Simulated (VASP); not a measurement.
Write the native input for VASP 6.6.1 that does the following.

- Task: relaxation of cell and atoms
- Functional: PBE
- Potentials or basis: VASP PAW PBE potentials, release 64 (La, B)
- Cutoff: 500 eV
- k mesh: 8 × 8 × 8
- Occupations: gaussian, width 0.1 eV
- Spin: no spin polarisation
- Dipole correction: no
- Further INCAR settings: ALGO = Normal; EDIFF = 1e-07; IBRION = 2; EDIFFG = -0.002; NSW = 100; ISIF = 3

The structure of LaB6 lies in POSCAR:

```
LaB6
1.0
    4.1570000000      0.0000000000      0.0000000000
    0.0000000000      4.1570000000      0.0000000000
    0.0000000000      0.0000000000      4.1570000000
La B
1 6
Direct
    0.0000000000      0.0000000000      0.0000000000
    0.1975000000      0.5000000000      0.5000000000
    0.5000000000      0.1975000000      0.5000000000
    0.8025000000      0.5000000000      0.5000000000
    0.5000000000      0.8025000000      0.5000000000
    0.5000000000      0.5000000000      0.1975000000
    0.5000000000      0.5000000000      0.8025000000
```

One way to write it, as run:

INCAR

```
PREC = Accurate
ENCUT = 500
EDIFF = 1E-7
ISMEAR = 0
SIGMA = 0.1
LREAL = False
LASPH = True
NELM = 200
ALGO = Normal
ISIF = 3
LWAVE = False
LCHARG = False
GGA = PE
IBRION = 2
NSW = 100
EDIFFG = -0.002
GGA_COMPAT = False
NELMIN = 4
LMAXMIX = 6
```

KPOINTS

```
Automatic mesh
0
Gamma
  8 8 8
```

Potentials or basis: VASP PAW PBE potentials, release 64 (La, B).

Command:

```bash
$ cat potpaw_PBE.64/La/POTCAR potpaw_PBE.64/B/POTCAR > POTCAR
$ mpirun -np 1 vasp_std > vasp.out
```

It gave:

```yaml
Relaxed_volume: 10.24 Å³/atom
Relaxed_cell: a = 4.154 Å, b = 4.154 Å, c = 4.154 Å, α = 90.00°, β = 90.00°, γ = 90.00°
Space_group_after_relaxing_to_0.1_Å: Pm-3m (No. 221)
Energy_gained_by_relaxing: 2.5 meV/atom
Ionic_steps: 3
Pressure_after_relaxing: 0.0 GPa
Band_gap_on_the_k_mesh: zero (an odd number of electrons rules out a gap without spin polarisation)
```

Caveat: spin-orbit coupling is left out, which moves the levels of the heavy elements; an odd number of electrons without spin polarisation forces a metal; a magnetic or distorted state may lie lower.

Run time: 4 min on 1 thread of Intel Xeon 8481C, with other jobs on the host, peak memory 0.21 GiB.
